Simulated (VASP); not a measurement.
Wanted: the native input for a VASP 6.6.1 run.

- Task: single point
- Functional: PBE
- Potentials or basis: VASP PAW PBE potentials, release 64 (Li_sv, Sb, Mo_sv)
- Cutoff: 520 eV
- k mesh: 6 × 6 × 2
- Occupations: gaussian, width 0.1 eV
- Spin: no spin polarisation
- Dipole correction: no
- Further INCAR settings: ALGO = Normal; EDIFF = 1e-07; NBANDS = 36

The structure of Li2SbMo3 lies in POSCAR:

```
Li2SbMo3
1.0
    3.6212991502      0.0000000000      0.0000000000
    0.0000000000      3.6212991502      0.0000000000
    0.0000000000      0.0000000000     10.6638847313
Li Sb Mo
2 1 3
Direct
    0.5000000000      0.5000000000      0.2687352966
    0.5000000000      0.5000000000      0.7312647034
    0.5000000000      0.5000000000      0.0000000000
    0.0000000000      0.5000000000      0.5000000000
    0.5000000000      0.0000000000      0.5000000000
    0.0000000000      0.0000000000      0.0000000000
```

The cell was generated, and may not be a known phase.

The input as run:

INCAR

```
SYSTEM = Li2SbMo3
PREC = Accurate
ENCUT = 520
EDIFF = 1E-7
ISMEAR = 0
SIGMA = 0.1
LREAL = .False.
LASPH = .True.
NELM = 60
ALGO = Normal
ISIF = 2
LWAVE = .False.
LCHARG = .True.
GGA = PE
LELF = .True.
LVHAR = .True.
NBANDS = 36
```

KPOINTS

```
Automatic mesh
0
Gamma
  6 6 2
  0 0 0
```

Potentials or basis: VASP PAW PBE potentials, release 64 (Li_sv, Sb, Mo_sv).

The run is started by

```sh
$ cat potpaw_PBE.64/Li_sv/POTCAR potpaw_PBE.64/Sb/POTCAR potpaw_PBE.64/Mo_sv/POTCAR > POTCAR
$ mpirun -np 1 vasp_std > vasp.out
```

It gave:

| Quantity | Value |
| --- | --- |
| Largest force | 0.003 eV/Å |
| Band gap on the k mesh | zero (an odd number of electrons rules out a gap without spin polarisation) |

Caveat: spin-orbit coupling is left out, which moves the levels of the heavy elements.

Run time: 2.9 min on 1 thread of AMD EPYC 9755 128-Core Processor, on a shared host, peak memory 0.25 GiB.
